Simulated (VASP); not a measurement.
# Pb (Fm-3m) in VASP: a series of runs

The runs below take Pb through single point, with LDA.

Program: VASP 6.6.1. These are calculated values, not measurements. Logs are shortened: lines on timing, memory, paths and dates and some standing lists are left out, and cuts for length are marked.

## 1. The cell of the first run

Symmetry: Fm-3m, No. 225, cubic system. Conventional cell: a = 4.507 Å, b = 4.507 Å, c = 4.507 Å, α = 90.00°, β = 90.00°, γ = 90.00°. Within 4.2 Å of Pb (site symmetry m-3m) lie 12 Pb at 3.19 Å.

## 2. Single point, LDA (22.88 Å³/atom)

INCAR reads:

```
PREC     = Accurate       # precision mode
ENCUT    = 500            # plane-wave cutoff, eV
EDIFF    = 1E-6           # SCF threshold, eV
ISMEAR   = -1             # smearing method
SIGMA    = 0.1            # smearing width, eV
LREAL    = False          # projectors in reciprocal space
LASPH    = True           # aspherical terms in the spheres
NELM     = 120            # most SCF steps
ALGO     = Normal         # electronic algorithm
ISIF     = 2              # what is computed and relaxed
LWAVE    = False          # write WAVECAR
LCHARG   = False          # write CHGCAR
NBANDS   = 13             # bands
GGA_COMPAT= False
```

KPOINTS reads:

```
Automatic mesh
0
Gamma
  15 15 15
```

POSCAR reads:

```
Pb
1.0
    0.0000000000      2.2533338931      2.2533338931
    2.2533338931      0.0000000000      2.2533338931
    2.2533338931      2.2533338931      0.0000000000
Pb
1
Direct
    0.0000000000      0.0000000000      0.0000000000
```

Potentials or basis: VASP PAW LDA potentials, release 64 (Pb_d).

Run with:

```sh
> cat potpaw_LDA.64/Pb_d/POTCAR > POTCAR
> mpirun -np 1 vasp_std > vasp.out
```

OUTCAR:

```text
PREC = Accurate
   ENCUT = 500
   EDIFF = 1E-6
   ISMEAR = -1
   LREAL = False
   LASPH = True
   NELM = 120
   ISIF = 2

 ion  position               nearest neighbor table
   1  0.000  0.000  0.000-

  LATTYP: Found a face centered cubic cell.
 ALAT       =     4.5066677862

  Lattice vectors:

 A1 = (   0.0000000000,   2.2533338931,   2.2533338931)
 A2 = (   2.2533338931,   0.0000000000,   2.2533338931)
 A3 = (   2.2533338931,   2.2533338931,   0.0000000000)

Analysis of symmetry for initial positions (statically):
=====================================================================
 Subroutine PRICEL returns:
 Original cell was already a primitive cell.

 Routine SETGRP: Setting up the symmetry group for a
 face centered cubic supercell.

 Subroutine GETGRP returns: Found 48 space group operations
 (whereof 48 operations were pure point group operations)
 out of a pool of 48 trial point group operations.

The static configuration has the point symmetry O_h .

Analysis of symmetry for dynamics (positions and initial velocities):
=====================================================================
 Subroutine PRICEL returns:
 Original cell was already a primitive cell.

 Routine SETGRP: Setting up the symmetry group for a
 face centered cubic supercell.

 Subroutine GETGRP returns: Found 48 space group operations
 (whereof 48 operations were pure point group operations)
 out of a pool of 48 trial point group operations.

The dynamic configuration has the point symmetry O_h .

 Subroutine INISYM returns: Found 48 space group operations
 (whereof 48 operations are pure point group operations),
 and found     1 'primitive' translations

----------------------------------------------------------------------------------------

                                     Primitive cell

  volume of cell :      22.8827

  direct lattice vectors                    reciprocal lattice vectors
     0.000000000  2.253333893  2.253333893    -0.221893436  0.221893436  0.221893436
     2.253333893  0.000000000  2.253333893     0.221893436 -0.221893436  0.221893436
     2.253333893  2.253333893  0.000000000     0.221893436  0.221893436 -0.221893436

  length of vectors
     3.186695352  3.186695352  3.186695352     0.384330705  0.384330705  0.384330705

  position of ions in fractional coordinates (direct lattice)
     0.000000000  0.000000000  0.000000000

  ion indices of the primitive-cell ions
   primitive index   ion index
                 1           1

----------------------------------------------------------------------------------------

 KPOINTS: Automatic mesh

Automatic generation of k-mesh.
 Grid dimensions read from file:
 generate k-points for:   15   15   15

 Generating k-lattice:

  Cartesian coordinates                     Fractional coordinates (reciprocal lattice)
    -0.014792896  0.014792896  0.014792896     0.066666667  0.000000000  0.000000000
     0.014792896 -0.014792896  0.014792896     0.000000000  0.066666667  0.000000000
     0.014792896  0.014792896 -0.014792896     0.000000000  0.000000000  0.066666667

  Length of vectors
     0.025622047  0.025622047  0.025622047

  Shift w.r.t. Gamma in fractional coordinates (k-lattice)
     0.000000000  0.000000000  0.000000000

 Subroutine IBZKPT returns following result:
 ===========================================

 Found    120 irreducible k-points:

 Following reciprocal coordinates:
            Coordinates               Weight
  0.000000  0.000000  0.000000      1.000000
  0.066667  0.000000  0.000000      8.000000
  0.133333  0.000000  0.000000      8.000000
  0.200000  0.000000  0.000000      8.000000
  0.266667  0.000000  0.000000      8.000000
  0.333333  0.000000  0.000000      8.000000
[... 16 lines left out ...]
  0.133333  0.133333  0.000000      6.000000
  0.200000  0.133333  0.000000     24.000000
 [... further k-points ...]
   k-points           NKPTS =    120   k-points in BZ     NKDIM =    120   number of bands    NBANDS=     13
   number of dos      NEDOS =    301   number of ions     NIONS =      1
   total plane-waves  NPLWV =  13824
   dimension x,y,z NGX =    24 NGY =   24 NGZ =   24
   dimension x,y,z NGXF=    48 NGYF=   48 NGZF=   48
   ions per type =               1
   NGX,Y,Z   is equivalent  to a cutoff of  12.52, 12.52, 12.52 a.u.
   NGXF,Y,Z  is equivalent  to a cutoff of  25.04, 25.04, 25.04 a.u.
 SYSTEM =  unknown system
   PREC   = accura    normal or accurate (medium, high low for compatibility)
   ISTART =      0    job   : 0-new  1-cont  2-samecut
   ICHARG =      2    charge: 1-file 2-atom 10-const
   ISPIN  =      1    spin polarized calculation?
   LNONCOLLINEAR =      F non collinear calculations
   LSORBIT =      F    spin-orbit coupling
   LASPH  =      T    aspherical Exc in radial PAW
   ENCUT  =  500.0 eV  36.75 Ry    6.06 a.u.   5.81  5.81  5.81*2*pi/ulx,y,z
   NELM   =    120;   NELMIN=  2; NELMDL= -5     # of ELM steps
   EDIFF  = 0.1E-05   stopping-criterion for ELM
   LREAL  =      F    real-space projection
   EDIFFG = 0.1E-04   stopping-criterion for IOM
   NSW    =      0    number of steps for IOM
   IBRION =     -1    ionic relax: 0-MD 1-quasi-New 2-CG
   NFREE  =      0    steps in history (QN), initial steepest desc. (CG)
   ISIF   =      2    stress and relaxation
   ISYM   =      2    0-nonsym 1-usesym 2-fastsym
   POTIM  = 0.5000    time-step for ionic-motion
   TEBEG  =    0.0;   TEEND  =   0.0 temperature during run
   PSTRESS=    0.0 pullay stress
   NELECT =      14.0000    total number of electrons
   NUPDOWN=      -1.0000    fix difference up-down
   EMIN   =  10.00;   EMAX   =-10.00  energy-range for DOS
   EFERMI =   0.00;   METHOD = LEGACY
   ISMEAR =    -1;   SIGMA  =   0.10  broadening in eV -4-tet -1-fermi 0-gaus
   EFERMI_NEDOS =   21; number of points for ismear=-14 and -15
   IALGO  =     38    algorithm
   IMIX   =      4    mixing-type and parameters
     AMIX     =   0.40;   BMIX     =  1.00
     AMIX_MAG =   1.60;   BMIX_MAG =  1.00
  volume/ion in A,a.u.               =      22.88       154.42
  Fermi-wavevector in a.u.,A,eV,Ry     =   1.389788  2.626319 26.279807  1.931511
  Thomas-Fermi vector in A             =   2.513785
   LORBIT       =      0    0 simple, 1 ext, 2 COOP (PROOUT), +10 PAW based schemes
   GGA     = CA    functional components
   LHFCALC =     F    Hartree Fock is set to
   AEXX    =    0.0000 exact exchange contribution
   IVDW    =     0    specifies the selected vdW correction
   LEPSILON=     F    determine dielectric tensor
   LRPA    =     F    only Hartree local field effects (RPA)
 non-spin polarized calculation
  energy-cutoff  :      500.00
  volume of cell :       22.88
 maximum number of plane-waves:       590
   NGX = 11   NGY = 11   NGZ = 11

 number of electron      14.0000002 magnetization

 Free energy of the ion-electron system (eV)
  ---------------------------------------------------
  ext. energy  EPLUGINS =         0.00000000
  ---------------------------------------------------
  free energy    TOTEN  =        -3.91201605 eV

  energy without entropy =       -3.89964817  energy(sigma->0) =       -3.90583211

 E-fermi :  10.8944     XC(G=0): -11.8743

 val. band max:       10.8126093824   @ k =   0.3333   0.1333   0.0000
 cond. band min:      10.9514998597   @ k =  -0.4000   0.3333   0.1333
 fundamental gap:      0.1388904773
 Fermi energy:        10.8944196536

 k-point     1 :       0.0000    0.0000    0.0000
  band No.  band energies     occupation
      1      -6.7271      2.00000
      2      -6.7271      2.00000
      3      -6.7271      2.00000
      4      -6.4028      2.00000
      5      -6.4028      2.00000
      6      -3.3741      2.00000
      7      20.3522      0.00000
      8      20.3522      0.00000
      9      20.3522      0.00000
     10      20.4619      0.00000
     11      25.5717      0.00000
     12      25.5717      0.00000
     13      25.5723      0.00000

 k-point     2 :       0.0667    0.0000    0.0000
  band No.  band energies     occupation
      1      -6.7300      2.00000
      2      -6.7129      2.00000
      3      -6.7129      2.00000
      4      -6.4048      2.00000
      5      -6.4048      2.00000
      6      -3.2613      2.00000
      7      18.9938      0.00000
      8      20.2353      0.00000
      9      20.2353      0.00000
     10      20.4799      0.00000
     11      25.4978      0.00000
     12      25.7218      0.00000
     13      25.7218      0.00000

 k-point     3 :       0.1333    0.0000    0.0000
  band No.  band energies     occupation
      1      -6.7415      2.00000
      2      -6.6789      2.00000
      3      -6.6789      2.00000
      4      -6.4036      2.00000
      5      -6.4036      2.00000
      6      -2.9183      2.00000
      7      16.4989      0.00000
      8      19.9156      0.00000
      9      19.9156      0.00000
     10      20.5378      0.00000
     11      24.9600      0.00000
     12      25.8416      0.00000
     13      25.8416      0.00000

 k-point     4 :       0.2000    0.0000    0.0000
  band No.  band energies     occupation
      1      -6.7661      2.00000
      2      -6.6512      2.00000
      3      -6.6512      2.00000
      4      -6.3780      2.00000
      5      -6.3780      2.00000
      6      -2.3361      2.00000
      7      13.8755      0.00000
      8      19.4611      0.00000
      9      19.4611      0.00000
     10      20.5583      0.00000
     11      24.2473      0.00000
     12      25.2949      0.00000
     13      25.2949      0.00000

 k-point     5 :       0.2667    0.0000    0.0000
  band No.  band energies     occupation
      1      -6.8027      2.00000
      2      -6.6517      2.00000
      3      -6.6517      2.00000
      4      -6.3140      2.00000
      5      -6.3140      2.00000
      6      -1.5119      2.00000
      7      11.3384      0.02332
      8      18.9507      0.00000
      9      18.9507      0.00000
     10      20.4757      0.00000
     11      23.6946      0.00000
     12      24.7090      0.00000
     13      24.7090      0.00000
[... 257 lines left out ...]
 k-point    22 :      -0.0667    0.0667    0.0000
  band No.  band energies     occupation
      1      -6.7393      2.00000
      2      -6.6952      2.00000
      3      -6.6830      2.00000
      4      -6.4228      2.00000
      5      -6.3911      2.00000
      6      -3.0718      2.00000
      7      18.0073      0.00000
      8      18.6508      0.00000
      9      20.6399      0.00000
     10      20.8042      0.00000
     11      24.7971      0.00000
     12      25.6040      0.00000
     13      25.9518      0.00000

 k-point    23 :       0.1333    0.1333    0.0000
  band No.  band energies     occupation
      1      -6.7945      2.00000
      2      -6.6230      2.00000
      3      -6.6230      2.00000
      4      -6.4793      2.00000
      5      -6.3587      2.00000
      6      -2.7681      2.00000
      7      18.2210      0.00000
      8      18.2210      0.00000
      9      18.2336      0.00000
     10      19.8756      0.00000
     11      22.6982      0.00000
     12      26.9428      0.00000
     13      26.9507      0.00000

 k-point    24 :       0.2000    0.1333    0.0000
  band No.  band energies     occupation
      1      -6.8188      2.00000
      2      -6.5843      2.00000
      3      -6.5755      2.00000
      4      -6.5066      2.00000
      5      -6.3306      2.00000
      6      -2.3439      2.00000
      7      15.7888      0.00000
      8      17.5127      0.00000
      9      18.3465      0.00000
     10      20.2556      0.00000
     11      21.5420      0.00000
     12      26.8125      0.00000
     13      27.2339      0.00000

 [... further k-points ...]
[... 5 lines left out ...]
  --------------------------------------------------------------------------------------
  -------------------------------------------------------------------------------------
  Total        3.2417986      3.2417986      3.2417986      0.0000000      0.0000000      0.0000000
  in kB      226.9812462    226.9812462    226.9812462      0.0000000      0.0000000      0.0000000
  external PRESSURE =     226.9812462 kB  Pullay stress =       0.0000000 kB

 VOLUME and BASIS-vectors are now :
 -----------------------------------------------------------------------------
  energy-cutoff  :      500.00
  volume of cell :       22.88
      direct lattice vectors                 reciprocal lattice vectors
     0.000000000  2.253333893  2.253333893    -0.221893436  0.221893436  0.221893436
     2.253333893  0.000000000  2.253333893     0.221893436 -0.221893436  0.221893436
     2.253333893  2.253333893  0.000000000     0.221893436  0.221893436 -0.221893436

 POSITION                                       TOTAL-FORCE (eV/Angst)
 -----------------------------------------------------------------------------------
      0.00000      0.00000      0.00000        -0.000000      0.000000      0.000000
 -----------------------------------------------------------------------------------
    total drift:                               -0.000000      0.000000     -0.000000

  FREE ENERGIE OF THE ION-ELECTRON SYSTEM (eV)
  ---------------------------------------------------
  free  energy   TOTEN  =        -3.9120160535 eV

  energy  without entropy=       -3.8996481666  energy(sigma->0) =       -3.90583211
```

Run time: 13 s. Hardware: 1 thread of Intel Xeon 8481C, shared host; peak memory 0.15 GiB.

What came out:

```yaml
Free_energy: -3.9120 eV
Pressure: 22.7 GPa
Band_gap_on_the_k_mesh: zero (bands 7 and 8 overlap by 11.85 eV)
```

Caveat: the cell stands under pressure; spin-orbit coupling is left out, which moves the levels of the heavy elements.

## 3. Single point, LDA

This run uses another cell than the first one, of 22.94 Å³/atom.

INCAR reads:

```
PREC = Accurate ; ENCUT = 500
EDIFF = 1E-6 ; ISMEAR = -1
SIGMA = 0.1 ; LREAL = F
LASPH = T ; NELM = 120
ALGO = Normal ; ISIF = 2
LWAVE = F ; LCHARG = F
GGA = CA ; NBANDS = 13
GGA_COMPAT = F
```

KPOINTS reads:

```
regular mesh
0
Gamma
  15 15 15
```

POSCAR reads:

```
Pb
1.0
    0.0000000000      2.2552892338      2.2552892338
    2.2552892338      0.0000000000      2.2552892338
    2.2552892338      2.2552892338      0.0000000000
Pb
1
Direct
    0.0000000000      0.0000000000      0.0000000000
```

Potentials or basis: VASP PAW LDA potentials, release 64 (Pb_d).

Run with:

```sh
> cat potpaw_LDA.64/Pb_d/POTCAR > POTCAR
> mpirun -np 1 vasp_std > vasp.out
```

Wall time 17 s (1 thread of Intel Xeon 8481C, shared host); peak memory 0.15 GiB.

It converged, with:

| Property | Result |
| --- | --- |
| Free energy | -3.9204 eV |
| Pressure | 22.3 GPa |
| Band gap on the k mesh | zero (bands 7 and 8 overlap by 11.82 eV) |

Levels at points of the mesh, in eV from the Fermi level:
```csv
k point,band 4,band 5,band 6,band 7,band 8,band 9,band 10,band 11
"(0.00, 0.00, 0.00)",-17.29,-17.29,-14.24,9.44,9.44,9.44,9.57,14.65
```

Caveat: the cell stands under pressure; spin-orbit coupling is left out, which moves the levels of the heavy elements.

The gap in the log of VASP goes by the Fermi energy; the results here count the filled bands.